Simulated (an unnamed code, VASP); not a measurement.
# Two plane-wave programs on La2Re

```
La Re
1.0
     2.36481    1.36532    4.55417
    -2.36481    1.36532    4.55417
     0.00000   -2.73065    4.55417
La Re
2 1
Cartesian
  0.0000 0.0000 1.5209
  0.0000 0.0000 12.1416
  0.0000 0.0000 6.8313
```

Alike in both runs: task single point; functional PBE; k mesh 6 × 6 × 6; occupations gaussian, width 0.1 eV; no spin polarisation.

```csv
,VASP,unnamed code
version,VASP 6.6.1,unnamed code
potentials or method,"VASP PAW PBE potentials, release 64 (La, Re)","scalar-relativistic, plane waves, PAW"
plane-wave cutoff (eV),520,420
valence electrons in the cell,29,37
```

VASP gave:

```
gap on the k mesh at the Fermi level (eV)                     : none
pressure (GPa)                                                : 7.2
traceless stress, the component that is largest in VASP (GPa) : 1.51
rms of the force components (eV/Å)                            : 0.282
```

Question: Which values does the unnamed code return?

Answer: gap on the k mesh at the Fermi level (eV): none; pressure (GPa): 7.1; traceless stress, the component that is largest in VASP (GPa): 1.63; rms of the force components (eV/Å): 0.270.

Atom by atom the forces differ by 0.012 eV/Å (rms over components). A gap of «none» marks a metal or a gap that the smearing closes. The functional is the same, so the differences come from potentials, cutoffs and numerics. VASP's potentials hold 29 valence electrons a cell and the unnamed code's 37, so a difference there can come from the potentials and not from the codes.

Spin-orbit coupling is off throughout.

Cost of the runs:

- unnamed code: 4.2 s of wall time on 1 thread of an Intel Xeon at 2.7 GHz, started by `dft run input.yaml --threads 1 --pin off --max-ram 2560MiB --backend cpu --events-out ev --progress --plain --runs-dir out`.

Each time is that of a single run on a host shared with other jobs, which can slow it. A time includes anything else that the run computed. The unnamed code was a development build. These times show the scale of the cost.
